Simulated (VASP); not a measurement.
A run of VASP 6.6.1 is set up as follows.

POSCAR

```
Al8HRu8
1.0
    6.0068828200      0.0000000000      0.0000000000
    0.0000000000      6.0068828200      0.0000000000
    0.0000000000      0.0000000000      6.0068828200
Al Ru H
8 8 1
Direct
    0.0068659100     -0.0043502900     -0.0296945400
    0.0068701700     -0.0043608900      0.5301115700
    0.0024567100      0.5009142000     -0.0002940000
    0.0024591400      0.5009269500      0.5007265600
    0.5017899100      0.0002563300     -0.0004313500
    0.5017830800      0.0002479200      0.5008631400
    0.5004986100      0.5022174200      0.0074035800
    0.5005066700      0.5022139900      0.4930071500
    0.2467254900      0.2446844000      0.2502193000
    0.2569023000      0.2551343900      0.7502090300
    0.2484421300      0.7543723500      0.2502061300
    0.2590257000      0.7436024400      0.7502101000
    0.7500236400      0.2527492700      0.2502214000
    0.7478566700      0.2548911900      0.7502104700
    0.7580480300      0.7560956300      0.2502093900
    0.7476211700      0.7456960800      0.7502087700
   -0.0536500400      0.0562450100      0.2502737100
```

INCAR.step1

```
ALGO     = Normal         # electronic algorithm
EDIFF    = 1E-5           # SCF threshold, eV
ENCUT    = 440            # plane-wave cutoff, eV
GGA      = PE             # functional
GGA_COMPAT= False        
ISMEAR   = 1              # smearing method
LASPH    = True           # aspherical terms in the spheres
LCHARG   = False          # write CHGCAR
LREAL    = False          # projectors in reciprocal space
LWAVE    = True           # write WAVECAR
NBANDS   = 82             # bands
NELM     = 120            # most SCF steps
PREC     = Accurate       # precision mode
SIGMA    = 0.1            # smearing width, eV
```

Contents of INCAR.step2:

```
ALGO     = Normal         # electronic algorithm
EDIFF    = 1E-6           # SCF threshold, eV
ENCUT    = 440            # plane-wave cutoff, eV
GGA_COMPAT= False        
ISIF     = 2              # what is computed and relaxed
ISMEAR   = 1              # smearing method
ISTART   = 1            
LASPH    = True           # aspherical terms in the spheres
LCHARG   = True           # write CHGCAR
LELF     = True           # ELF
LMIXTAU  = True         
LREAL    = False          # projectors in reciprocal space
LVHAR    = True         
LWAVE    = False          # write WAVECAR
METAGGA  = R2SCAN         # meta-GGA
NBANDS   = 82             # bands
NELM     = 120            # most SCF steps
PREC     = Accurate       # precision mode
SIGMA    = 0.1            # smearing width, eV
```

Contents of KPOINTS:

```
k-points
0
Gamma
  3 3 3
```

Potentials or basis: VASP PAW PBE potentials, release 64 (Al, Ru_pv, H).

Launch:

```console
$ cat potpaw_PBE.64/Al/POTCAR potpaw_PBE.64/Ru_pv/POTCAR potpaw_PBE.64/H/POTCAR > POTCAR
$ cp INCAR.step1 INCAR
$ mpirun -np 1 vasp_std > vasp.out
$ cp INCAR.step2 INCAR
$ mpirun -np 1 vasp_std > vasp.out
```

(1) Predict the pressure.

(2) What does it give for the largest force?

Answers

(1) -2.0 GPa.

(2) 0.092 eV/Å.

Caveat: the PAW data sets were made with another functional, which shifts forces and pressure a little.

The r2SCAN single point behind this (17 atoms in its input) took 24 min of wall time on one MPI rank of virtual AMD Turin. The host was shared with other jobs, which can slow a run.
